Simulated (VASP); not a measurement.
## Ir (an interface model): single point with PBE

Ir (an interface model):

```
Ir
1.0
     2.73670    0.00000    0.00000
    -1.36835    4.53830    0.00000
     0.00000    0.00000   19.15597
Ir
16
Cartesian
  0.0000 -0.0085 0.0000
  0.0000 2.4803 1.3109
  1.3683 0.4190 2.3963
  1.3683 2.8913 3.6184
  0.0000 0.8251 4.7890
  0.0000 3.2973 5.9596
  1.3683 1.2313 7.1817
  1.3683 3.7083 8.2671
  0.0000 1.6588 9.5780
  1.3683 3.7083 10.8888
  1.3683 1.2313 11.9742
  0.0000 3.2973 13.1964
  0.0000 0.8251 14.3670
  1.3683 2.8913 15.5375
  1.3683 0.4190 16.7597
  0.0000 2.4803 17.8451
```

| Property | Result |
| --- | --- |
| Program | VASP 6.6.1 |
| Task | single point |
| Functional | PBE |
| Potentials or basis | VASP PAW PBE potentials, release 64 (Ir) |
| Cutoff | 400 eV |
| k mesh | 9 × 9 × 2 |
| Occupations | methfessel-paxton, width 0.1 eV |
| Spin | no spin polarisation |

* Pressure: -4.4 GPa
* Largest force: 0.046 eV/Å
* Band gap on the k mesh: zero (bands 72 and 73 overlap by 1.44 eV)

Forces in eV/Å, atoms in the order of the input:
```
Ir   0.000 -0.046  0.000
Ir   0.000 -0.008 -0.003
Ir   0.000  0.039  0.002
Ir   0.000  0.031 -0.021
Ir   0.000  0.000  0.000
Ir   0.000 -0.031  0.021
Ir   0.000 -0.039 -0.002
Ir   0.000  0.008  0.003
Ir   0.000  0.046  0.000
Ir   0.000  0.008 -0.003
Ir   0.000 -0.039  0.002
Ir   0.000 -0.031 -0.021
Ir   0.000  0.000  0.000
Ir   0.000  0.031  0.021
Ir   0.000  0.039 -0.002
Ir   0.000 -0.008  0.003
```

Stress tensor (GPa, compression positive):
```
-1.68  0.00  0.00
 0.00 -4.67  0.00
 0.00  0.00 -6.92
```

Levels at points of the mesh, in eV from the Fermi level:
```csv
k point,band 70,band 71,band 72,band 73,band 74,band 75,band 76,band 77,band 78,band 79
"(0.00, 0.00, 0.00)",-0.94,-0.72,-0.58,-0.53,-0.13,0.08,0.24,0.26,0.34,0.40
"(0.00, 0.00, 0.50)",-0.96,-0.67,-0.67,-0.60,-0.60,-0.04,-0.04,0.16,0.16,0.43
```

Run time: 15 min on 1 thread of Intel(R) Xeon(R) Platinum 8488C (Sapphire Rapids) (shared host), peak memory 0.56 GiB.

Caveat: spin-orbit coupling is left out, which moves the levels of the heavy elements.
